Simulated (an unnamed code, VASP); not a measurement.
Two plane-wave programs on ZrS

POSCAR

```
ZrS
1.0
    0.0000000000      2.6250000000      2.6250000000
    2.6250000000      0.0000000000      2.6250000000
    2.6250000000      2.6250000000      0.0000000000
Zr S
1 1
Direct
    0.0952380952      0.0952380952     -0.0952380952
    0.5000000000      0.5000000000      0.5000000000
```

The input INCAR.step1:

```
PREC     = Accurate       # precision mode
ENCUT    = 550            # plane-wave cutoff, eV
ISMEAR   = 0              # smearing method
SIGMA    = 0.15           # smearing width, eV
LREAL    = False          # projectors in reciprocal space
LASPH    = True           # aspherical terms in the spheres
NELM     = 120            # most SCF steps
NBANDS   = 16             # bands
GGA      = PE             # functional
ALGO     = Normal         # electronic algorithm
EDIFF    = 1E-5           # SCF threshold, eV
LWAVE    = True           # write WAVECAR
LCHARG   = False          # write CHGCAR
GGA_COMPAT= False
```

The input INCAR.step2:

```
PREC     = Accurate       # precision mode
ENCUT    = 550            # plane-wave cutoff, eV
EDIFF    = 1E-6           # SCF threshold, eV
ISMEAR   = 0              # smearing method
SIGMA    = 0.15           # smearing width, eV
LREAL    = False          # projectors in reciprocal space
LASPH    = True           # aspherical terms in the spheres
NELM     = 120            # most SCF steps
ALGO     = Normal         # electronic algorithm
ISIF     = 2              # what is computed and relaxed
LWAVE    = False          # write WAVECAR
LCHARG   = False          # write CHGCAR
METAGGA  = R2SCAN         # meta-GGA
LMIXTAU  = True         
NBANDS   = 16             # bands
ISTART   = 1            
GGA_COMPAT= False
```

KPOINTS

```
regular mesh
0
Gamma
  16 16 16
```

Input for the unnamed code:

```yaml
crystal:
  lattice:
    - [0.0, 2.625, 2.625]
    - [2.625, 0.0, 2.625]
    - [2.625, 2.625, 0.0]
  atoms:
    - { symbol: Zr, position: [0.0952380952, 0.0952380952, -0.0952380952] }
    - { symbol: S, position: [0.5, 0.5, 0.5] }
basis:
  ecutwfc: 500
kpoints:
  mp_grid: { grid: [16, 16, 16] }
hamiltonian:
  xc: r2scan
scf:
  occupations: { method: gaussian, width: 0.15 }
output:
  forces: true
  stress: true
  eigenvalues: true
```

Change from the starting cell: all Zr atoms moved -0.500 Å, as atom 1 towards its neighbour atom 2 (S) at 2.625 Å.

Alike in both runs: task single point; functional r2SCAN; k mesh 16 × 16 × 16; occupations gaussian, width 0.15 eV; no spin polarisation.

```csv
,VASP,unnamed code
version,VASP 6.6.1,unnamed code
potentials or method,"VASP PAW PBE potentials, release 64 (Zr_sv, S)","scalar-relativistic, plane waves, PAW"
plane-wave cutoff (eV),550,500
valence electrons in the cell,18,18
```

|  | VASP | unnamed code | unnamed code less VASP |
| --- | --- | --- | --- |
| gap on the k mesh at the Fermi level (eV) | none | none | - |
| pressure (GPa) | 15.5 | 15.5 | -0.04 |
| traceless stress, the component that is largest in VASP (GPa) | 41.32 | 41.16 | -0.163 |
| rms of the force components (eV/Å) | 4.013 | 4.000 | -0.0133 |

VASP's potentials were made for PBE, not for r2SCAN. Atom by atom the forces differ by 0.013 eV/Å (rms over components). A gap of «none» marks a metal or a gap that the smearing closes. The functional is the same, so the differences come from potentials, cutoffs and numerics.

Time and hardware:

- unnamed code: 57 s of wall time on 1 thread of an Intel Xeon at 2.5 GHz (Skylake/Cascade Lake), started by `dft run input.yaml --threads 1 --pin off --max-ram 2560MiB --backend cpu --events-out ev --progress --plain --runs-dir out`.

Each run was timed once on a shared host, so it is rough. A run may also have computed things that aren't shown. The unnamed code was a development build.
